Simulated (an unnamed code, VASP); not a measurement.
# Ti4Pb5O12: VASP beside the unnamed code

```
CELL_PARAMETERS angstrom
-3.96460 3.96460 3.96460
3.96460 -3.96460 3.96460
3.96460 3.96460 -3.96460
ATOMIC_POSITIONS crystal
Ti 0.49998 0.48877 0.50173
Ti 0.00795 0.98013 0.50777
Ti 0.00142 0.48886 0.99953
Ti 0.48578 0.98645 0.98550
Pb 0.00496 0.00572 0.01211
Pb 0.54000 0.57341 0.04130
Pb 0.51235 0.00638 0.50512
Pb 0.83637 0.48099 0.33598
Pb 0.14547 0.46205 0.64482
O 0.45294 0.22367 0.21487
O 0.21991 0.47920 0.27026
O 0.27868 0.21284 0.51605
O 0.99265 0.74891 0.21124
O 0.76947 0.01938 0.26949
O 0.71181 0.74912 0.49328
O 0.01644 0.21319 0.77858
O 0.77041 0.47887 0.71934
O 0.71497 0.22354 0.95264
O 0.53974 0.75025 0.78339
O 0.22016 0.92628 0.71984
O 0.28302 0.75036 0.03910
```

Alike in both runs: functional PBEsol; k mesh 2 × 2 × 2; occupations fermi-dirac, width 0.02 eV; no spin polarisation.

The unnamed code relaxed the structure, and its values are those at the end. VASP's run is a single point on that final structure, the one shown.

|  | VASP | unnamed code |
| --- | --- | --- |
| version | VASP 6.6.1 | unnamed code |
| potentials or method | VASP PAW PBE potentials, release 64 (Ti_sv, Pb_d, O) | scalar-relativistic, plane waves, PAW |
| plane-wave cutoff (eV) | 520 | 420 |
| valence electrons in the cell | 190 | 190 |

```csv
,VASP,unnamed code,unnamed code less VASP
rms of the force components (eV/Å),0.017,0.013,-0.0040
```

VASP's potentials were made for PBE, not for PBEsol. The functional is the same, so the differences come from potentials, cutoffs and numerics.

The k mesh is coarse, so the values compare programs but aren't converged. Spin-orbit coupling is off throughout.

Cost of the runs:

- unnamed code: 7.2 min of wall time on 2 threads of an AMD EPYC 7571, started by `dft run input.yaml --threads 2 --pin off --max-ram 5120MiB --backend cpu --events-out ev --progress --plain --runs-dir out`.

Each run was timed once on a shared host, so it is rough. The unnamed code's time covers its whole relaxation, of 21 steps. The unnamed code was a development build. These times show the scale of the cost.
